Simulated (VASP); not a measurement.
# Ge (Fd-3m) in VASP: single point with r2SCAN

Aim: the single point of Ge with r2SCAN.

Everything below comes from runs of VASP 6.6.1. Logs are shortened: lines on timing, memory, paths and dates and some standing lists are left out, and cuts for length are marked.

## Step 1: The cell of the first run

The structure is cubic, space group Fd-3m (No. 227). Conventional cell: a = 5.675 Å, b = 5.675 Å, c = 5.675 Å, α = 90.00°, β = 90.00°, γ = 90.00°. Ge (site symmetry -43m) has 4 Ge at 2.46 Å within 3.2 Å.

## Step 2: Single point, r2SCAN

The input, POSCAR:

```
Ge
1.0
    0.0000000000      2.8375491794      2.8375491794
    2.8375491794      0.0000000000      2.8375491794
    2.8375491794      2.8375491794      0.0000000000
Ge
2
Direct
    0.0000000000      0.0000000000      0.0000000000
    0.2500000000      0.2500000000      0.2500000000
```

The input, INCAR.step1:

```
ALGO = Normal
EDIFF = 1E-5
ENCUT = 550
GGA = PE
GGA_COMPAT = F
ISMEAR = 0
LASPH = T
LCHARG = F
LREAL = F
LWAVE = T
NBANDS = 21
NELM = 120
PREC = Accurate
SIGMA = 0.02
```

The input, INCAR.step2:

```
ALGO = Normal
EDIFF = 1E-6
ENCUT = 550
GGA_COMPAT = F
ISIF = 2
ISMEAR = 0
ISTART = 1
LASPH = T
LCHARG = F
LMIXTAU = T
LREAL = F
LWAVE = F
METAGGA = R2SCAN
NBANDS = 21
NELM = 120
PREC = Accurate
SIGMA = 0.02
```

The input, KPOINTS:

```
k-points
0
Gamma
  12 12 12
```

Potentials or basis: VASP PAW PBE potentials, release 64 (Ge_d).

On the command line:

```bash
> cat potpaw_PBE.64/Ge_d/POTCAR > POTCAR
> cp INCAR.step1 INCAR
> mpirun -np 1 vasp_std > vasp.out
> cp INCAR.step2 INCAR
> mpirun -np 1 vasp_std > vasp.out
```

OUTCAR:

```text
EDIFF = 1E-6
   ENCUT = 550
   ISIF = 2
   ISMEAR = 0
   ISTART = 1
   LASPH = T
   LREAL = F
   METAGGA = R2SCAN
   NELM = 120
   PREC = Accurate

 ion  position               nearest neighbor table
   1  0.000  0.000  0.000-   2 2.46   2 2.46   2 2.46   2 2.46
   2  0.250  0.250  0.250-   1 2.46   1 2.46   1 2.46   1 2.46

  LATTYP: Found a face centered cubic cell.
 ALAT       =     5.6750983588

  Lattice vectors:

 A1 = (   0.0000000000,   2.8375491794,   2.8375491794)
 A2 = (   2.8375491794,   0.0000000000,   2.8375491794)
 A3 = (   2.8375491794,   2.8375491794,   0.0000000000)

Analysis of symmetry for initial positions (statically):
=====================================================================
 Subroutine PRICEL returns:
 Original cell was already a primitive cell.

 Routine SETGRP: Setting up the symmetry group for a
 face centered cubic supercell.

 Subroutine GETGRP returns: Found 48 space group operations
 (whereof 24 operations were pure point group operations)
 out of a pool of 48 trial point group operations.

The static configuration has the point symmetry T_d .
 The point group associated with its full space group is O_h .

Analysis of symmetry for dynamics (positions and initial velocities):
=====================================================================
 Subroutine PRICEL returns:
 Original cell was already a primitive cell.

 Routine SETGRP: Setting up the symmetry group for a
 face centered cubic supercell.

 Subroutine GETGRP returns: Found 48 space group operations
 (whereof 24 operations were pure point group operations)
 out of a pool of 48 trial point group operations.

The dynamic configuration has the point symmetry T_d .
 The point group associated with its full space group is O_h .

 Subroutine INISYM returns: Found 48 space group operations
 (whereof 24 operations are pure point group operations),
 and found     1 'primitive' translations

----------------------------------------------------------------------------------------

                                     Primitive cell

  volume of cell :      45.6941

  direct lattice vectors                    reciprocal lattice vectors
     0.000000000  2.837549179  2.837549179    -0.176208400  0.176208400  0.176208400
     2.837549179  0.000000000  2.837549179     0.176208400 -0.176208400  0.176208400
     2.837549179  2.837549179  0.000000000     0.176208400  0.176208400 -0.176208400

  length of vectors
[... 79 lines left out ...]
   LASPH  =      T    aspherical Exc in radial PAW
   ENCUT  =  550.0 eV  40.42 Ry    6.36 a.u.   7.67  7.67  7.67*2*pi/ulx,y,z
   NELM   =    120;   NELMIN=  2; NELMDL=  0     # of ELM steps
   EDIFF  = 0.1E-05   stopping-criterion for ELM
   LREAL  =      F    real-space projection
   EDIFFG = 0.1E-04   stopping-criterion for IOM
   NSW    =      0    number of steps for IOM
   IBRION =     -1    ionic relax: 0-MD 1-quasi-New 2-CG
   NFREE  =      0    steps in history (QN), initial steepest desc. (CG)
   ISIF   =      2    stress and relaxation
   ISYM   =      2    0-nonsym 1-usesym 2-fastsym
   POTIM  = 0.5000    time-step for ionic-motion
   TEBEG  =    0.0;   TEEND  =   0.0 temperature during run
   PSTRESS=    0.0 pullay stress
   NELECT =      28.0000    total number of electrons
   NUPDOWN=      -1.0000    fix difference up-down
   EMIN   =  10.00;   EMAX   =-10.00  energy-range for DOS
   EFERMI =   0.00;   METHOD = LEGACY
   ISMEAR =     0;   SIGMA  =   0.02  broadening in eV -4-tet -1-fermi 0-gaus
   EFERMI_NEDOS =   21; number of points for ismear=-14 and -15
   IALGO  =     38    algorithm
   IMIX   =      4    mixing-type and parameters
     AMIX     =   0.40;   BMIX     =  1.00
     AMIX_MAG =   1.60;   BMIX_MAG =  1.00
  volume/ion in A,a.u.               =      22.85       154.18
  Fermi-wavevector in a.u.,A,eV,Ry     =   1.390510  2.627683 26.307110  1.933518
  Thomas-Fermi vector in A             =   2.514438
   LORBIT       =      0    0 simple, 1 ext, 2 COOP (PROOUT), +10 PAW based schemes
   METAGGA = R2SCAN    functional components
   LHFCALC =     F    Hartree Fock is set to
   AEXX    =    0.0000 exact exchange contribution
   IVDW    =     0    specifies the selected vdW correction
   LEPSILON=     F    determine dielectric tensor
   LRPA    =     F    only Hartree local field effects (RPA)
 non-spin polarized calculation
 Gauss-broadening in eV      SIGMA  =   0.02
  energy-cutoff  :      550.00
  volume of cell :       45.69
 maximum number of plane-waves:      1363
   NGX = 15   NGY = 15   NGZ = 15

 number of electron      28.0000020 magnetization

 Free energy of the ion-electron system (eV)
  ---------------------------------------------------
  ext. energy  EPLUGINS =         0.00000000
  ---------------------------------------------------
  free energy    TOTEN  =       -27.74506758 eV

  energy without entropy =      -27.74506758  energy(sigma->0) =      -27.74506758

 E-fermi :   4.9068     XC(G=0): -10.7719

 val. band max:        4.7109756642   @ k =   0.0000   0.0000   0.0000
 cond. band min:       5.0269633487   @ k =   0.0000   0.0000   0.0000
 fundamental gap:      0.3159876845
 Fermi energy:         4.9067630322

 k-point     1 :       0.0000    0.0000    0.0000
  band No.  band energies     occupation
      1     -20.7698      2.00000
      2     -20.7698      2.00000
      3     -20.7698      2.00000
      4     -20.7310      2.00000
      5     -20.7310      2.00000
      6     -20.5185      2.00000
[... 565 lines left out ...]
     20      14.9100      0.00000
     21      15.6971      0.00000

 [... further k-points ...]

------------------------ aborting loop because EDIFF is reached ----------------------------------------

  FORCE on cell =-STRESS in cart. coord.  units (eV):
  Direction    XX          YY          ZZ          XY          YZ          ZX
  --------------------------------------------------------------------------------------
  -------------------------------------------------------------------------------------
  Total        0.0361287      0.0361287      0.0361287      0.0000000      0.0000000     -0.0000000
  in kB        1.2667842      1.2667842      1.2667842      0.0000000      0.0000000     -0.0000000
  external PRESSURE =       1.2667842 kB  Pullay stress =       0.0000000 kB

 VOLUME and BASIS-vectors are now :
 -----------------------------------------------------------------------------
  energy-cutoff  :      550.00
  volume of cell :       45.69
      direct lattice vectors                 reciprocal lattice vectors
     0.000000000  2.837549179  2.837549179    -0.176208400  0.176208400  0.176208400
     2.837549179  0.000000000  2.837549179     0.176208400 -0.176208400  0.176208400
     2.837549179  2.837549179  0.000000000     0.176208400  0.176208400 -0.176208400

 POSITION                                       TOTAL-FORCE (eV/Angst)
 -----------------------------------------------------------------------------------
      0.00000      0.00000      0.00000         0.000000      0.000000      0.000000
      1.41877      1.41877      1.41877        -0.000000     -0.000000     -0.000000
 -----------------------------------------------------------------------------------
    total drift:                               -0.000000      0.000000      0.000000

  FREE ENERGIE OF THE ION-ELECTRON SYSTEM (eV)
  ---------------------------------------------------
  free  energy   TOTEN  =       -27.7450675789 eV

  energy  without entropy=      -27.7450675789  energy(sigma->0) =      -27.74506758
```

OSZICAR.step1:

```text
N       E                     dE             d eps       ncg     rms          rms(c)
DAV:   1     0.194088642956E+03    0.19409E+03   -0.15080E+04  3360   0.378E+03
DAV:   2     0.194801193633E+02   -0.17461E+03   -0.16902E+03  3034   0.647E+02
DAV:   3    -0.813594540592E+01   -0.27616E+02   -0.27443E+02  3484   0.146E+02
DAV:   4    -0.908598340548E+01   -0.95004E+00   -0.94956E+00  3394   0.317E+01
DAV:   5    -0.910203161971E+01   -0.16048E-01   -0.16048E-01  3409   0.455E+00    0.316E+00
DAV:   6    -0.904544889229E+01    0.56583E-01   -0.21348E-02  3507   0.144E+00    0.187E+00
DAV:   7    -0.901565664614E+01    0.29792E-01   -0.46965E-02  3330   0.196E+00    0.147E-01
DAV:   8    -0.901736526509E+01   -0.17086E-02   -0.59992E-03  3384   0.964E-01    0.423E-02
DAV:   9    -0.901750463590E+01   -0.13937E-03   -0.21204E-04  3493   0.206E-01    0.159E-02
DAV:  10    -0.901752656231E+01   -0.21926E-04   -0.42467E-05  2781   0.770E-02    0.603E-03
DAV:  11    -0.901752850304E+01   -0.19407E-05   -0.87035E-06  2342   0.521E-02
   1 F= -.90175285E+01 E0= -.90175196E+01  d E =-.178576E-04
```

Wall time 2 min (1 thread of Intel Xeon (Emerald Rapids), shared host); peak memory 0.22 GiB.

What came out:

```yaml
Free_energy: -27.7451 eV
Pressure: 0.1 GPa
Band_gap_on_the_k_mesh: 0.32 eV
```

Caveat: the PAW data sets were made with another functional, which shifts forces and pressure a little. A k mesh can miss the band edges.
